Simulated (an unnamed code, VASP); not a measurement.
**Ge2H in VASP and in the unnamed code**

Contents of INCAR:

```
SYSTEM = Ge2H
ALGO     = Fast           ! electronic algorithm
DIPOL    = 0.5 0.5 0.314
EDIFF    = 1E-6           ! SCF threshold, eV
ENCUT    = 520            ! plane-wave cutoff, eV
GGA      = PE             ! functional
IDIPOL   = 3            
ISIF     = 2              ! what is computed and relaxed
ISMEAR   = 0              ! smearing method
ISPIN    = 2              ! spin polarisation
IVDW     = 12             ! dispersion correction
LASPH    = .TRUE.         ! aspherical terms in the spheres
LCHARG   = .FALSE.        ! write CHGCAR
LDIPOL   = .TRUE.       
LORBIT   = 11             ! projections on sites
LREAL    = .FALSE.        ! projectors in reciprocal space
LWAVE    = .FALSE.        ! write WAVECAR
MAGMOM   = 0 0 1          ! initial moments
NBANDS   = 26             ! bands
NELM     = 150            ! most SCF steps
PREC     = Accurate       ! precision mode
SIGMA    = 0.1            ! smearing width, eV
```

The input KPOINTS:

```
k-points
0
G
  9 9 1
  0 0 0
```

File POSCAR:

```
Ge2H
1.0
    4.0226895460      0.0000000000      0.0000000000
   -2.0113447730      3.4837513384      0.0000000000
    0.0000000000      0.0000000000     17.6842610184
Ge H
2 1
Direct
    0.3333333333      0.6666666667      0.2648830513
    0.6666666667      0.3333333333      0.2261898304
    0.7777777778      0.2222222222      0.4497932376
```

Input for the unnamed code:

```yaml
crystal:
  lattice:
    - [4.022689546, 0.0, 0.0]
    - [-2.011344773, 3.4837513384, 0.0]
    - [0.0, 0.0, 17.6842610184]
  atoms:
    - { symbol: Ge, position: [0.3333333333, 0.6666666667, 0.2648830513] }
    - { symbol: Ge, position: [0.6666666667, 0.3333333333, 0.2261898304] }
    - { symbol: H, position: [0.7777777778, 0.2222222222, 0.4497932376], spin: 1.0 }
basis:
  ecutwfc: 420
kpoints:
  mp_grid: { grid: [9, 9, 1] }
hamiltonian:
  xc: pbe
  pseudopotentials: { kind: paw, paw: { folder: soft_1 } }
  dispersion: d3bj
scf:
  occupations: { method: gaussian, width: 0.1 }
output:
  forces: true
  eigenvalues: true
  populations: true
magnetization:
  spin_polarized: true
efield:
  axis: 3
  dipole_correction: true
  ramp_width: 0.04
```

Alike in both runs: task single point; functional PBE; dispersion D3(BJ); k mesh 9 × 9 × 1; occupations gaussian, width 0.1 eV; collinear spin.

|  | VASP | unnamed code |
| --- | --- | --- |
| version | VASP 6.6.1 | unnamed code |
| potentials or method | VASP PAW PBE potentials, release 64 (Ge_d, H) | scalar-relativistic, plane waves, PAW |
| plane-wave cutoff (eV) | 520 | 420 |
| valence electrons in the cell | 29 | 29 |

|  | VASP | unnamed code | unnamed code less VASP |
| --- | --- | --- | --- |
| gap on the k mesh at the Fermi level (eV) | none | none | - |
| rms of the force components (eV/Å) | 0.017 | 0.016 | -0.0002 |
| net moment per atom (μB) | 0.33 | 0.33 | 0.000 |
| size of the moment on the site where the two differ most (μB) | 0.38 | 0.94 | +0.564 |

Site moments also hang on the region over which each program counts them. Atom by atom the forces differ by 0.000 eV/Å (rms over components). A gap of «none» marks a metal or a gap that the smearing closes.

Time and hardware:

- unnamed code: 40 s of wall time on 1 thread of an Arm Neoverse V2, started by `dft run input.yaml --threads 1 --pin off --max-ram 3072MiB --backend cpu --events-out ev --progress --plain --runs-dir out`.

Each run was timed once on a host shared with other jobs, which can slow it. A run may also have computed things that aren't shown. The unnamed code was a development build.
